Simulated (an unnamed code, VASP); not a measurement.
## AlNi: VASP beside the unnamed code

```
Al Ni
1.0
     2.88791    0.00000    0.00000
     0.00000    2.88791    0.00000
     0.00000    0.00000    2.88791
Al Ni
1 1
Direct
  0.50000 0.50000 0.50000
  0.00000 0.00000 0.00000
```

Alike in both runs: task single point; functional LDA; k mesh 14 × 14 × 14; occupations gaussian, width 0.1 eV; no spin polarisation.

|  | VASP | unnamed code |
| --- | --- | --- |
| version | VASP 6.6.1 | unnamed code |
| potentials or method | VASP PAW LDA potentials, release 64 (Al, Ni) | scalar-relativistic, plane waves, PAW |
| plane-wave cutoff (eV) | 600 | 420 |
| valence electrons in the cell | 13 | 21 |

|  | VASP | unnamed code | unnamed code less VASP |
| --- | --- | --- | --- |
| gap on the k mesh at the Fermi level (eV) | none | none | - |
| pressure (GPa) | -9.2 | -9.6 | -0.38 |

The unnamed code warns that its potentials were made for another functional, while VASP's fit it. LDA's correlation is that of Perdew and Zunger in VASP and of Perdew and Wang (1992) in the unnamed code. A gap of «none» marks a metal or a gap that the smearing closes. VASP's potentials hold 13 valence electrons a cell and the unnamed code's 21, so a difference there can come from the potentials and not from the codes.

Cost of the runs:

|  | VASP | unnamed code |
| --- | --- | --- |
| wall time | not given | 1.3 s |
| run on | 1 core | 4 threads |
| processor | Intel Xeon 8259CL | Intel Xeon Platinum 8259CL (Skylake/Cascade Lake) |
| launch command | `mpirun -np 1 vasp_std > vasp.out` | `dft run input.yaml --threads 4 --pin off --max-ram 10240MiB --backend cpu --events-out ev --progress --plain --runs-dir out` |

Each time is that of a single run on a shared host, so it is rough. A run may also have computed things that aren't shown. The unnamed code was a development build. These times show the scale of the cost.
